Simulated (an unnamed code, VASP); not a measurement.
## One calculation of Si4B, two programs

INCAR

```
SYSTEM = Si4B
PREC = Accurate
ENCUT = 600
EDIFF = 1E-6
ISMEAR = 0
SIGMA = 0.1
LREAL = .FALSE.
LASPH = .TRUE.
NELM = 60
ALGO = Normal
ISIF = 3
LWAVE = .FALSE.
LCHARG = .FALSE.
GGA = PE
IBRION = 2
NSW = 90
EDIFFG = -0.04
```

KPOINTS

```
regular mesh
0
G
  6 6 4
  0 0 0
```

The input POSCAR:

```
Si4B
1.0
    4.0198385400      0.0000000000      0.0000000000
   -2.0099192700      3.4812823000      0.0000000000
    0.0000000000      0.0000000000      5.9442271400
Si B
4 1
Direct
    0.0000000000      0.0000000000      0.1786914500
    0.0000000000      0.0000000000      0.8213085500
    0.3333333300      0.6666666700      0.0000000000
    0.6666666700      0.3333333300      0.0000000000
    0.0000000000      0.0000000000      0.5000000000
```

Input for the unnamed code:

```yaml
crystal:
  lattice:
    - [4.01983854, 0.0, 0.0]
    - [-2.00991927, 3.4812823, 0.0]
    - [0.0, 0.0, 5.94422714]
  atoms:
    - { symbol: Si, position: [0.0, 0.0, 0.17869145] }
    - { symbol: Si, position: [0.0, 0.0, 0.82130855] }
    - { symbol: Si, position: [0.33333333, 0.66666667, 0.0] }
    - { symbol: Si, position: [0.66666667, 0.33333333, 0.0] }
    - { symbol: B, position: [0.0, 0.0, 0.5] }
basis:
  ecutwfc: 420
kpoints:
  mp_grid: { grid: [6, 6, 4] }
hamiltonian:
  xc: pbe
scf:
  occupations: { method: gaussian, width: 0.1 }
  lower_state_search: "off"
output:
  forces: true
  stress: true
  eigenvalues: true
relax:
  adjacent_minimum: "off"
  f_tol: 0.04
  max_steps: 70
  cell: { stress_tol: 0.4 }
```

Alike in both runs: task relaxation of cell and atoms; functional PBE; k mesh 6 × 6 × 4; occupations gaussian, width 0.1 eV; no spin polarisation.

```csv
,VASP,unnamed code
version,VASP 6.6.1,unnamed code
potentials or method,"VASP PAW PBE potentials, release 64 (Si, B)","scalar-relativistic, plane waves, PAW"
plane-wave cutoff (eV),600,420
valence electrons in the cell,19,19
```

```csv
,VASP,unnamed code,unnamed code less VASP
"gap on the k mesh at the Fermi level, each at its own relaxed structure (eV)",none,none,-
relaxed volume (Å³/atom),18.74,18.82,+0.085
relaxed length of the cell vector where the two differ most in proportion (Å),4.071,4.077,+0.0064
```

A gap of «none» marks a metal or a gap that the smearing closes.

Cost of the runs:

- unnamed code: 17 s of wall time on 1 thread of an Intel Xeon at 2.7 GHz, started by `dft run input.yaml --threads 1 --pin off --max-ram 2560MiB --backend cpu --events-out ev --progress --plain --runs-dir out`.

Each time is that of a single run on a host shared with other jobs, which can slow it. The unnamed code's time covers its whole relaxation, of 7 steps. The unnamed code was a development build. These times show the scale of the cost.
